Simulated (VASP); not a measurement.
# Cd2Ge (P4/nmm) in VASP: single point with PBE

Aim: the single point of Cd2Ge with PBE.

All numbers are computed with VASP 6.6.1; they aren't measurements. Logs are shortened: lines on timing, memory, paths and dates and some standing lists are left out, and cuts for length are marked.

### 1 The cell of the first run

The structure is tetragonal, space group P4/nmm (No. 129). The conventional cell has a = 4.443 Å, b = 4.443 Å, c = 6.983 Å, α = 90.00°, β = 90.00°, γ = 90.00°. Within 3.9 Å of Cd (site symmetry -4m2) lie 4 Ge at 2.93 Å and 8 Cd at 3.14 to 3.22 Å. Cd (site symmetry 4mm) has 5 Ge at 2.74 to 3.17 Å and 4 Cd at 3.22 Å within 3.6 Å. Within 3.6 Å of Ge (site symmetry 4mm) lie 9 Cd at 2.74 to 3.17 Å.

### 2 Single point, PBE

INCAR reads:

```
SYSTEM = Cd2Ge
PREC = Accurate ; ENCUT = 500
EDIFF = 1E-6 ; ISMEAR = 0
SIGMA = 0.1 ; LREAL = .False.
LASPH = .True. ; NELM = 120
ALGO = Normal ; ISIF = 2
LWAVE = .False. ; LCHARG = .False.
GGA = PE ; NBANDS = 47
GGA_COMPAT = .False.
```

KPOINTS reads:

```
Automatic mesh
0
Gamma
  8 8 6
  0 0 0
```

POSCAR reads:

```
Cd2Ge
1.0
    4.4426688969      0.0000000000      0.0000000000
    0.0000000000      4.4426688969      0.0000000000
    0.0000000000      0.0000000000      6.9825738748
Cd Ge
4 2
Direct
    0.0000000000      0.0000000000      0.0000000000
    0.5000000000      0.5000000000      0.0000000000
    0.5000000000      0.0000000000      0.6658607186
    0.0000000000      0.5000000000      0.3341392814
    0.5000000000      0.0000000000      0.2740449724
    0.0000000000      0.5000000000      0.7259550276
```

Potentials or basis: VASP PAW PBE potentials, release 64 (Cd, Ge_d).

On the command line:

```bash
$ cat potpaw_PBE.64/Cd/POTCAR potpaw_PBE.64/Ge_d/POTCAR > POTCAR
$ mpirun -np 1 vasp_std > vasp.out
```

OUTCAR:

```text
SYSTEM = Cd2Ge
   PREC = Accurate
   ENCUT = 500
   EDIFF = 1E-6
   ISMEAR = 0
   LREAL = .False.
   LASPH = .True.
   NELM = 120
   ISIF = 2
   GGA = PE

 ion  position               nearest neighbor table
   1  0.000  0.000  0.000-   5 2.93   6 2.93   6 2.93   5 2.93   2 3.14   2 3.14   2 3.14   2 3.14
                             3 3.22   3 3.22   4 3.22   4 3.22
   2  0.500  0.500  0.000-   5 2.93   6 2.93   5 2.93   6 2.93   1 3.14   1 3.14   1 3.14   1 3.14
                             3 3.22   4 3.22   3 3.22   4 3.22
   3  0.500  0.000  0.666-   5 2.74   6 3.17   6 3.17   6 3.17   6 3.17   1 3.22   1 3.22   2 3.22
                             2 3.22
   4  0.000  0.500  0.334-   6 2.74   5 3.17   5 3.17   5 3.17   5 3.17   1 3.22   2 3.22   2 3.22
                             1 3.22
   5  0.500  0.000  0.274-   3 2.74   2 2.93   1 2.93   2 2.93   1 2.93   4 3.17   4 3.17   4 3.17
                             4 3.17
   6  0.000  0.500  0.726-   4 2.74   2 2.93   1 2.93   1 2.93   2 2.93   3 3.17   3 3.17   3 3.17
                             3 3.17

  LATTYP: Found a simple tetragonal cell.
 ALAT       =     4.4426688969
 C/A-ratio  =     1.5717070159

  Lattice vectors:

 A1 = (   4.4426688969,   0.0000000000,   0.0000000000)
 A2 = (   0.0000000000,   4.4426688969,   0.0000000000)
 A3 = (   0.0000000000,   0.0000000000,   6.9825738748)

Analysis of symmetry for initial positions (statically):
=====================================================================
 Subroutine PRICEL returns:
 Original cell was already a primitive cell.

 Routine SETGRP: Setting up the symmetry group for a
 simple tetragonal supercell.

 Subroutine GETGRP returns: Found 16 space group operations
 (whereof  8 operations were pure point group operations)
 out of a pool of 16 trial point group operations.

The static configuration has the point symmetry D_2d.
 The point group associated with its full space group is D_4h.

Analysis of symmetry for dynamics (positions and initial velocities):
=====================================================================
 Subroutine PRICEL returns:
 Original cell was already a primitive cell.

 Routine SETGRP: Setting up the symmetry group for a
 simple tetragonal supercell.

 Subroutine GETGRP returns: Found 16 space group operations
 (whereof  8 operations were pure point group operations)
 out of a pool of 16 trial point group operations.

The dynamic configuration has the point symmetry D_2d.
 The point group associated with its full space group is D_4h.

 Subroutine INISYM returns: Found 16 space group operations
 (whereof  8 operations are pure point group operations),
 and found     1 'primitive' translations

----------------------------------------------------------------------------------------

                                     Primitive cell

  volume of cell :     137.8172

  direct lattice vectors                    reciprocal lattice vectors
     4.442668897  0.000000000  0.000000000     0.225089923  0.000000000  0.000000000
     0.000000000  4.442668897  0.000000000     0.000000000  0.225089923  0.000000000
     0.000000000  0.000000000  6.982573875     0.000000000  0.000000000  0.143213666

  length of vectors
     4.442668897  4.442668897  6.982573875     0.225089923  0.225089923  0.143213666

  position of ions in fractional coordinates (direct lattice)
     0.000000000  0.000000000  0.000000000
     0.500000000  0.500000000  0.000000000
     0.500000000  0.000000000  0.665860719
     0.000000000  0.500000000  0.334139281
     0.500000000  0.000000000  0.274044972
     0.000000000  0.500000000  0.725955028

  ion indices of the primitive-cell ions
   primitive index   ion index
                 1           1
                 2           2
                 3           3
                 4           4
                 5           5
                 6           6

----------------------------------------------------------------------------------------

 KPOINTS: Automatic mesh

Automatic generation of k-mesh.
 Grid dimensions read from file:
 generate k-points for:    8    8    6

 Generating k-lattice:

  Cartesian coordinates                     Fractional coordinates (reciprocal lattice)
     0.028136240  0.000000000  0.000000000     0.125000000  0.000000000  0.000000000
     0.000000000  0.028136240  0.000000000     0.000000000  0.125000000  0.000000000
     0.000000000  0.000000000  0.023868944     0.000000000  0.000000000  0.166666667

  Length of vectors
     0.028136240  0.028136240  0.023868944

  Shift w.r.t. Gamma in fractional coordinates (k-lattice)
     0.000000000  0.000000000  0.000000000

 Subroutine IBZKPT returns following result:
 ===========================================

 Found     60 irreducible k-points:

 Following reciprocal coordinates:
            Coordinates               Weight
  0.000000  0.000000  0.000000      1.000000
  0.125000  0.000000  0.000000      4.000000
  0.250000  0.000000  0.000000      4.000000
  0.375000  0.000000  0.000000      4.000000
  0.500000  0.000000  0.000000      2.000000
  0.125000  0.125000  0.000000      4.000000
[... 16 lines left out ...]
  0.375000  0.125000  0.166667     16.000000
  0.500000  0.125000  0.166667      8.000000
 [... further k-points ...]
   k-points           NKPTS =     60   k-points in BZ     NKDIM =     60   number of bands    NBANDS=     47
   number of dos      NEDOS =    301   number of ions     NIONS =      6
   total plane-waves  NPLWV =  55296
   dimension x,y,z NGX =    32 NGY =   32 NGZ =   54
   dimension x,y,z NGXF=    64 NGYF=   64 NGZF=  108
   ions per type =               4   2
   NGX,Y,Z   is equivalent  to a cutoff of  11.97, 11.97, 12.86 a.u.
   NGXF,Y,Z  is equivalent  to a cutoff of  23.95, 23.95, 25.71 a.u.
 SYSTEM =  Cd2Ge
   PREC   = accura    normal or accurate (medium, high low for compatibility)
   ISTART =      0    job   : 0-new  1-cont  2-samecut
   ICHARG =      2    charge: 1-file 2-atom 10-const
   ISPIN  =      1    spin polarized calculation?
   LNONCOLLINEAR =      F non collinear calculations
   LSORBIT =      F    spin-orbit coupling
   LASPH  =      T    aspherical Exc in radial PAW
   ENCUT  =  500.0 eV  36.75 Ry    6.06 a.u.   8.10  8.10 12.73*2*pi/ulx,y,z
   NELM   =    120;   NELMIN=  2; NELMDL= -5     # of ELM steps
   EDIFF  = 0.1E-05   stopping-criterion for ELM
   LREAL  =      F    real-space projection
   EDIFFG = 0.1E-04   stopping-criterion for IOM
   NSW    =      0    number of steps for IOM
   IBRION =     -1    ionic relax: 0-MD 1-quasi-New 2-CG
   NFREE  =      0    steps in history (QN), initial steepest desc. (CG)
   ISIF   =      2    stress and relaxation
   ISYM   =      2    0-nonsym 1-usesym 2-fastsym
   POTIM  = 0.5000    time-step for ionic-motion
   TEBEG  =    0.0;   TEEND  =   0.0 temperature during run
   PSTRESS=    0.0 pullay stress
   NELECT =      76.0000    total number of electrons
   NUPDOWN=      -1.0000    fix difference up-down
   EMIN   =  10.00;   EMAX   =-10.00  energy-range for DOS
   EFERMI =   0.00;   METHOD = LEGACY
   ISMEAR =     0;   SIGMA  =   0.10  broadening in eV -4-tet -1-fermi 0-gaus
   EFERMI_NEDOS =   21; number of points for ismear=-14 and -15
   IALGO  =     38    algorithm
   IMIX   =      4    mixing-type and parameters
     AMIX     =   0.40;   BMIX     =  1.00
     AMIX_MAG =   1.60;   BMIX_MAG =  1.00
  volume/ion in A,a.u.               =      22.97       155.01
  Fermi-wavevector in a.u.,A,eV,Ry     =   1.342492  2.536941 24.521555  1.802283
  Thomas-Fermi vector in A             =   2.470641
   LORBIT       =      0    0 simple, 1 ext, 2 COOP (PROOUT), +10 PAW based schemes
   GGA     = PE    functional components
   LHFCALC =     F    Hartree Fock is set to
   AEXX    =    0.0000 exact exchange contribution
   IVDW    =     0    specifies the selected vdW correction
   LEPSILON=     F    determine dielectric tensor
   LRPA    =     F    only Hartree local field effects (RPA)
 non-spin polarized calculation
 Gauss-broadening in eV      SIGMA  =   0.10
  energy-cutoff  :      500.00
  volume of cell :      137.82
 maximum number of plane-waves:      3544
   NGX = 17   NGY = 17   NGZ = 25

 number of electron      76.0000046 magnetization

 Free energy of the ion-electron system (eV)
  ---------------------------------------------------
  ext. energy  EPLUGINS =         0.00000000
  ---------------------------------------------------
  free energy    TOTEN  =       -11.11149416 eV

  energy without entropy =      -11.09394909  energy(sigma->0) =      -11.10272162

 E-fermi :   3.2095     XC(G=0): -10.5038

 val. band max:        3.2082632327   @ k =   0.3750   0.2500   0.1667
 cond. band min:       3.2133524471   @ k =   0.5000   0.2500   0.1667
 fundamental gap:      0.0050892144
 Fermi energy:         3.2095441108

 k-point     1 :       0.0000    0.0000    0.0000
  band No.  band energies     occupation
      1     -21.3365      2.00000
      2     -21.3358      2.00000
      3     -21.3353      2.00000
      4     -21.3346      2.00000
      5     -21.3207      2.00000
      6     -21.3207      2.00000
[... 39 lines left out ...]
     46       8.4504      0.00000
     47       9.4202      0.00000

 k-point     2 :       0.1250    0.0000    0.0000
  band No.  band energies     occupation
      1     -21.3363      2.00000
      2     -21.3356      2.00000
      3     -21.3353      2.00000
      4     -21.3346      2.00000
      5     -21.3207      2.00000
      6     -21.3207      2.00000
[... 39 lines left out ...]
     46       8.3836      0.00000
     47       8.8275      0.00000

 k-point     3 :       0.2500    0.0000    0.0000
  band No.  band energies     occupation
      1     -21.3358      2.00000
      2     -21.3353      2.00000
      3     -21.3352      2.00000
      4     -21.3348      2.00000
      5     -21.3208      2.00000
      6     -21.3206      2.00000
[... 1039 lines left out ...]
     46       8.4548      0.00000
     47       8.6553      0.00000

 k-point    24 :       0.5000    0.1250    0.1667
  band No.  band energies     occupation
      1     -21.3352      2.00000
      2     -21.3352      2.00000
      3     -21.3347      2.00000
      4     -21.3347      2.00000
      5     -21.3208      2.00000
      6     -21.3208      2.00000
[... 39 lines left out ...]
     46       7.7302      0.00000
     47       8.9561      0.00000

 [... further k-points ...]

------------------------ aborting loop because EDIFF is reached ----------------------------------------

  FORCE on cell =-STRESS in cart. coord.  units (eV):
  Direction    XX          YY          ZZ          XY          YZ          ZX
  --------------------------------------------------------------------------------------
  -------------------------------------------------------------------------------------
  Total        0.1728018      0.1728018      0.2550717      0.0000000     -0.0000000      0.0000000
  in kB        2.0088863      2.0088863      2.9653048      0.0000000     -0.0000000      0.0000000
  external PRESSURE =       2.3276925 kB  Pullay stress =       0.0000000 kB

 VOLUME and BASIS-vectors are now :
 -----------------------------------------------------------------------------
  energy-cutoff  :      500.00
  volume of cell :      137.82
      direct lattice vectors                 reciprocal lattice vectors
     4.442668897  0.000000000  0.000000000     0.225089923  0.000000000  0.000000000
     0.000000000  4.442668897  0.000000000     0.000000000  0.225089923  0.000000000
     0.000000000  0.000000000  6.982573875     0.000000000  0.000000000  0.143213666

 POSITION                                       TOTAL-FORCE (eV/Angst)
 -----------------------------------------------------------------------------------
      0.00000      0.00000      0.00000         0.000000     -0.000000      0.000000
      2.22133      2.22133      0.00000        -0.000000      0.000000      0.000000
      2.22133      0.00000      4.64942         0.000000     -0.000000      0.007317
      0.00000      2.22133      2.33315         0.000000      0.000000     -0.007317
      2.22133      0.00000      1.91354         0.000000     -0.000000     -0.002173
      0.00000      2.22133      5.06903         0.000000      0.000000      0.002173
 -----------------------------------------------------------------------------------
    total drift:                                0.000000     -0.000000     -0.000000

  FREE ENERGIE OF THE ION-ELECTRON SYSTEM (eV)
  ---------------------------------------------------
  free  energy   TOTEN  =       -11.1114941627 eV

  energy  without entropy=      -11.0939490857  energy(sigma->0) =      -11.10272162
```

Wall time 4.6 min (1 thread of Intel Xeon 8481C, shared host); peak memory 0.41 GiB.

What came out:

- Free energy: -11.1115 eV
- Pressure: 0.2 GPa
- Largest force: 0.007 eV/Å
- Band gap on the k mesh: zero (bands 38 and 39 overlap by 2.85 eV)

Forces in eV/Å, atoms in the order of the input:
```
Cd   0.000  0.000  0.000
Cd   0.000  0.000  0.000
Cd   0.000  0.000  0.007
Cd   0.000  0.000 -0.007
Ge   0.000  0.000 -0.002
Ge   0.000  0.000  0.002
```

Stress tensor (GPa, compression positive):
```
0.20 0.00 0.00
0.00 0.20 0.00
0.00 0.00 0.30
```

Levels at points of the mesh, in eV from the Fermi level:
```csv
k point,band 36,band 37,band 38,band 39,band 40,band 41
"(0.00, 0.00, 0.00)",-1.83,-1.18,0.70,0.70,0.94,1.15
"(0.50, 0.00, 0.00)",-3.21,0.30,0.30,1.58,1.58,3.21
"(0.50, 0.50, 0.00)",-2.45,-2.08,-2.08,-1.99,-1.99,0.63
"(0.00, 0.00, 0.50)",-1.16,-0.50,-0.50,-0.43,0.01,1.23
"(0.50, 0.00, 0.50)",-0.58,-0.13,-0.13,0.56,0.56,2.61
"(0.50, 0.50, 0.50)",-3.78,-3.31,-3.31,1.35,1.35,2.11
```
